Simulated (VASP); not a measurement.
A run of VASP 6.6.1 is set up as follows.

Contents of POSCAR:

```
FeSi
1.0
    4.4030518950      0.0000000000      0.0000000000
    0.0000000000      4.4030518950      0.0000000000
    0.0000000000      0.0000000000      4.4030518950
Fe Si
4 4
Direct
    0.8633399905      0.6366600095      0.3633399905
    0.6366600095      0.3633399905      0.8633399905
    0.3633399905      0.8633399905      0.6366600095
    0.1366600095      0.1366600095      0.1366600095
    0.1588681659      0.3411318341      0.6588681659
    0.3411318341      0.6588681659      0.1588681659
    0.6588681659      0.1588681659      0.3411318341
    0.8411318341      0.8411318341      0.8411318341
```

The input INCAR.step1:

```
PREC = Accurate ; ENCUT = 520
EDIFF = 1E-5 ; ISMEAR = 0
SIGMA = 0.01 ; LREAL = F
LASPH = T ; NELM = 100
ALGO = Normal ; ISIF = 2
LWAVE = T ; LCHARG = F
NBANDS = 34 ; GGA = PE
KPAR = 2
```

The input INCAR.step2:

```
PREC = Accurate ; ENCUT = 520
EDIFF = 1E-7 ; ISMEAR = 0
SIGMA = 0.01 ; LREAL = F
LASPH = T ; NELM = 100
ALGO = Normal ; ISIF = 2
LWAVE = F ; LCHARG = F
GGA = PE ; LHFCALC = T
HFSCREEN = 0.2079 ; PRECFOCK = Fast
NBANDS = 34 ; ISTART = 1
KPAR = 2
```

Contents of KPOINTS:

```
Automatic mesh
0
Gamma
  4 4 4
```

Potentials or basis: VASP PAW PBE potentials, release 64 (Fe, Si).

Run with:

```bash
$ cat potpaw_PBE.64/Fe/POTCAR potpaw_PBE.64/Si/POTCAR > POTCAR
$ cp INCAR.step1 INCAR
$ mpirun -np 2 vasp_std > vasp.out
$ cp INCAR.step2 INCAR
$ mpirun -np 2 vasp_std > vasp.out
```

What does it give for the largest force?

0.103 eV/Å.

Predict the pressure.

-3.5 GPa.

Estimate the band gap on the k mesh.

1.45 eV (least direct gap 1.53 eV).

Forces on the atoms (eV/Å):
```
Fe   0.059 -0.059  0.059
Fe  -0.059  0.059  0.059
Fe   0.059  0.059 -0.059
Fe  -0.059 -0.059 -0.059
Si   0.006 -0.006  0.006
Si  -0.006  0.006  0.006
Si   0.006  0.006 -0.006
Si  -0.006 -0.006 -0.006
```

Caveat: the cell stands under tension; the PAW data sets were made with another functional, which shifts forces and pressure a little. A k mesh can miss the band edges.

Run time: the HSE06 single point behind this (8 atoms in its input) took 38 min (wall time) on 2 MPI ranks of Intel Xeon Platinum 8259CL (Skylake/Cascade Lake). The host was shared with other jobs.
